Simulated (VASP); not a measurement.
## TiO: single point with r2SCAN

TiO:

```xyz
4
Lattice="2.8515 -0.0187 0.0253 -1.4419 2.5007 -0.0140 0.0494 -0.0031 5.6367" Properties=species:S:1:pos:R:3 pbc="T T T"
Ti    0.0807    1.6698    1.4477
Ti    1.5107    0.8216    4.0807
O    -0.0420    0.1701   -0.0483
O     0.1548    0.0583    2.8007
```

```json
{
 "Program": "VASP 6.6.1",
 "Task": "single point",
 "Functional": "r2SCAN",
 "Potentials or basis": "VASP PAW PBE potentials, release 64 (Ti_sv, O)",
 "Cutoff": "520 eV",
 "k mesh": "6 × 6 × 2",
 "Occupations": "gaussian, width 0.1 eV",
 "Spin": "no spin polarisation"
}
```

```json
{"Pressure": "-4.1 GPa", "Largest force": "3.139 eV/Å"}
```

Forces in eV/Å, atoms in the order of the input:
```
Ti   0.049  0.479 -2.209
Ti   0.161  0.601  3.076
O    0.493 -0.659 -0.114
O   -0.703 -0.421 -0.753
```

Stress tensor (GPa, compression positive):
```
-1.92  1.65 -0.56
 1.65 -4.91  1.29
-0.56  1.29 -5.36
```

Levels at points of the mesh, in eV from the Fermi level:
| k point | band 16 | band 17 | band 18 | band 19 | band 20 | band 21 |
| --- | --- | --- | --- | --- | --- | --- |
| (0.00, 0.00, 0.00) | -4.71 | -1.99 | -0.40 | 0.00 | 0.22 | 0.99 |
| (0.50, 0.00, 0.00) | -5.34 | -2.56 | -0.13 | 0.89 | 1.73 | 2.02 |
| (0.00, 0.50, 0.00) | -5.15 | -2.74 | -0.11 | 0.98 | 1.74 | 2.08 |
| (0.50, 0.50, 0.00) | -5.25 | -2.61 | -0.11 | 0.93 | 1.80 | 2.06 |
| (0.00, 0.00, 0.50) | -4.74 | -1.00 | -0.46 | 0.37 | 0.68 | 0.89 |
| (0.50, 0.00, 0.50) | -5.38 | -1.93 | -0.79 | 1.76 | 2.05 | 2.17 |
| (0.00, 0.50, 0.50) | -5.34 | -1.90 | -0.80 | 1.80 | 1.95 | 2.15 |
| (0.50, 0.50, 0.50) | -5.39 | -1.78 | -0.95 | 1.80 | 2.00 | 2.11 |

Run time: 75 s on 1 thread of Intel(R) Xeon(R) 6975P-C (Granite Rapids), on a shared host, peak memory 0.18 GiB.

Caveat: the k points lie up to 0.56 Å⁻¹ apart; the PAW data sets were made with another functional, which shifts forces and pressure a little; semilocal functionals often make such compounds metallic where correlation or magnetic order opens a gap, which also shifts bond lengths.
